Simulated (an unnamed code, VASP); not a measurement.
# TeWSe: VASP beside the unnamed code

```xyz
3
Lattice="3.3555 0.0000 0.0000 -1.6777 2.9059 0.0000 0.0000 0.0000 21.6800" Properties=species:S:1:pos:R:3 pbc="T T T"
Se    1.6777    0.9686    7.4568
W     0.0000    1.9373    9.0815
Te    1.6777    0.9686   10.9564
```

Alike in both runs: task single point; functional PBEsol; dispersion D3(BJ); k mesh 12 × 12 × 1; occupations gaussian, width 0.04 eV; no spin polarisation.

```csv
,VASP,unnamed code
version,VASP 6.6.1,unnamed code
potentials or method,"VASP PAW PBE potentials, release 64 (Se, W_sv, Te), cutoff 400 eV","scalar-relativistic, plane waves, PAW"
valence electrons in the cell,26,46
```

The unnamed code gave:

- gap on the k mesh at the Fermi level (eV): 1.51
- least direct gap on the mesh (eV): 1.59
- rms of the force components (eV/Å): 0.002

Problem. Which values does VASP return?

Solution. gap on the k mesh at the Fermi level (eV): 1.51; least direct gap on the mesh (eV): 1.59; rms of the force components (eV/Å): 0.022.

VASP's potentials were made for PBE, not for PBEsol, and the unnamed code warns of the same on its side. Atom by atom the forces differ by 0.024 eV/Å (rms over components). VASP's potentials hold 26 valence electrons a cell and the unnamed code's 46, so a difference there can come from the potentials and not from the codes.

Spin-orbit coupling is off throughout.

Run times:

|  | VASP | unnamed code |
| --- | --- | --- |
| wall time | not given | 9.1 s |
| run on | 1 core | 2 threads |
| processor | AMD EPYC 7R13 | Arm Neoverse V2 |
| launch command | `mpirun -np 1 vasp_std > vasp.out` | `dft run input.yaml --threads 2 --pin off --max-ram 5120MiB --backend cpu --events-out ev --progress --plain --runs-dir out` |

Each time is that of a single run on a shared host, so it is rough. A run may also have computed things that aren't shown. The unnamed code was a development build.
